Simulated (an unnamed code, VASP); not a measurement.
## LiCl: VASP beside the unnamed code

The input INCAR:

```
PREC = Accurate
ENCUT = 750
EDIFF = 1E-6
ISMEAR = 0
SIGMA = 0.02
LREAL = F
LASPH = T
NELM = 120
ALGO = Normal
ISIF = 2
LWAVE = F
LCHARG = F
GGA = PE
NBANDS = 12
GGA_COMPAT = F
```

File KPOINTS:

```
Automatic mesh
0
Gamma
  8 8 8
```

Contents of POSCAR:

```
LiCl
1.0
    0.0000000000      2.8984070091      2.8984070091
    2.8984070091      0.0000000000      2.8984070091
    2.8984070091      2.8984070091      0.0000000000
Li Cl
1 1
Direct
    0.0000000000      0.0000000000      0.0000000000
    0.5000000000      0.5000000000      0.5000000000
```

Input for the unnamed code:

```yaml
crystal:
  lattice:
    - [0.0, 2.8984070091, 2.8984070091]
    - [2.8984070091, 0.0, 2.8984070091]
    - [2.8984070091, 2.8984070091, 0.0]
  atoms:
    - { symbol: Li, position: [0.0, 0.0, 0.0] }
    - { symbol: Cl, position: [0.5, 0.5, 0.5] }
basis:
  ecutwfc: 420
kpoints:
  mp_grid: { grid: [8, 8, 8] }
hamiltonian:
  xc: pbe
scf:
  occupations: { method: gaussian, width: 0.02 }
output:
  forces: true
  stress: true
  eigenvalues: true
```

Alike in both runs: task single point; functional PBE; k mesh 8 × 8 × 8; occupations gaussian, width 0.02 eV; no spin polarisation.

|  | VASP | unnamed code |
| --- | --- | --- |
| version | VASP 6.6.1 | unnamed code |
| potentials or method | VASP PAW PBE potentials, release 64 (Li_sv, Cl), cutoff 750 eV | scalar-relativistic, plane waves, PAW |
| valence electrons in the cell | 10 | 10 |

```tsv
	VASP	unnamed code	unnamed code less VASP
gap on the k mesh at the Fermi level (eV)	4.72	4.71	-0.003
least direct gap on the mesh (eV)	4.72	4.71	-0.003
pressure (GPa)	-5.3	-5.2	+0.03
```

The functional is the same, so the differences come from potentials, cutoffs and numerics.

How long it took:

- unnamed code: 1.2 s of wall time on 1 thread (processor not recorded), started by `dft run input.yaml --threads 1 --pin off --max-ram 1331MiB --backend cpu --events-out ev --progress --plain --runs-dir out`.

Each run was timed once on a host shared with other jobs, which can slow it. A time includes anything else that the run computed. The unnamed code was a development build. These times show the scale of the cost.
